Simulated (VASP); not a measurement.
**Fe2O3: single point with PBE+U**

Crystal: Fe2O3.

```
Fe O
1.0
     2.58423    1.49201    4.64764
    -2.58423    1.49201    4.64764
     0.00000   -2.98401    4.64764
Fe O
4 6
Direct
  0.35495 0.35495 0.35495
  0.14505 0.14505 0.14505
  0.64505 0.64505 0.64505
  0.85495 0.85495 0.85495
  0.55365 0.94635 0.25000
  0.25000 0.55365 0.94635
  0.94635 0.25000 0.55365
  0.44635 0.05365 0.75000
  0.75000 0.44635 0.05365
  0.05365 0.75000 0.44635
```

```json
{"Program": "VASP 6.6.1", "Task": "single point", "Functional": "PBE", "Potentials or basis": "VASP PAW PBE potentials, release 64 (Fe, O)", "Cutoff": "600 eV", "k mesh": "4 × 4 × 4", "Occupations": "gaussian, width 0.05 eV", "Spin": "collinear spin, ferromagnetic start", "Starting moments": "[4.35, 4.35, 4.35, 4.35, 0.44, 0.44, 0.44, 0.44, 0.44, 0.44] μB", "Hubbard terms": "Fe d U = 4.0 eV", "Dipole correction": "no", "Further INCAR settings": "ALGO = Normal; EDIFF = 1e-06; NBANDS = 49"}
```

- Pressure: -4.2 GPa
- Largest force: 0.143 eV/Å
- Band gap on the k mesh: 1.20 eV (least direct gap 1.39 eV)
- Net moment: 20.00 μB per cell
- Site moments: Fe +4.32; O +0.37 μB
- Valence electrons inside the program's atomic spheres: Fe 6.60; O 5.01

Forces on the atoms (eV/Å):
```
Fe   0.000  0.000 -0.143
Fe   0.000  0.000  0.143
Fe   0.000  0.000  0.143
Fe   0.000  0.000 -0.143
O    0.026  0.000  0.000
O   -0.013  0.023  0.000
O   -0.013 -0.023  0.000
O   -0.026  0.000  0.000
O    0.013 -0.023  0.000
O    0.013  0.023  0.000
```

Stress tensor (GPa, compression positive):
```
-4.38  0.00  0.00
 0.00 -4.38  0.00
 0.00  0.00 -3.82
```

Levels at points of the mesh, in eV from the valence-band top:
Spin up:
| k point | band 41 | band 42 | band 43 | band 44 | band 45 | band 46 | band 47 | band 48 |
| --- | --- | --- | --- | --- | --- | --- | --- | --- |
| (0.00, 0.00, 0.00) | -0.44 | -0.44 | 0.00 | 0.00 | 3.94 | 7.93 | 9.85 | 10.03 |
| (0.50, 0.00, 0.00) | -0.81 | -0.81 | -0.30 | -0.30 | 7.19 | 7.19 | 8.71 | 8.71 |
| (0.50, 0.50, 0.00) | -0.65 | -0.29 | -0.20 | -0.17 | 7.69 | 7.75 | 8.96 | 9.02 |
| (0.50, 0.50, 0.50) | -0.32 | -0.32 | -0.32 | -0.32 | 6.56 | 6.56 | 10.42 | 10.42 |
Spin down:
| k point | band 20 | band 21 | band 22 | band 23 | band 24 | band 25 | band 26 | band 27 | band 28 | band 29 |
| --- | --- | --- | --- | --- | --- | --- | --- | --- | --- | --- |
| (0.00, 0.00, 0.00) | -1.73 | -1.73 | -0.92 | -0.92 | -0.73 | 1.43 | 1.43 | 1.46 | 1.74 | 1.74 |
| (0.50, 0.00, 0.00) | -2.08 | -1.75 | -1.75 | -0.90 | -0.90 | 1.33 | 1.33 | 1.72 | 1.72 | 2.04 |
| (0.50, 0.50, 0.00) | -1.71 | -1.70 | -1.63 | -1.45 | -1.02 | 1.33 | 1.37 | 1.47 | 1.53 | 1.79 |
| (0.50, 0.50, 0.50) | -1.90 | -1.44 | -1.44 | -1.44 | -1.44 | 1.65 | 1.65 | 1.65 | 1.65 | 2.00 |

Eigenvalues of the final occupation matrices:
```csv
site,spin,trace,eigenvalues
site 1 d,1,5.02,0.98 0.98 0.98 1.04 1.04
site 1 d,2,0.75,0.06 0.06 0.08 0.27 0.27
site 2 d,1,5.02,0.98 0.98 0.98 1.04 1.04
site 2 d,2,0.75,0.06 0.06 0.08 0.27 0.27
site 3 d,1,5.02,0.98 0.98 0.98 1.04 1.04
site 3 d,2,0.75,0.06 0.06 0.08 0.27 0.27
site 4 d,1,5.02,0.98 0.98 0.98 1.04 1.04
site 4 d,2,0.75,0.06 0.06 0.08 0.27 0.27
```

Run time: 6.9 min on 1 thread of Oxide Virtual Turin-like Processor (shared host), peak memory 0.42 GiB.

Caveat: the cell stands under tension; the run started ferromagnetic, and an antiferromagnetic order may lie lower in energy. A k mesh can miss the band edges.
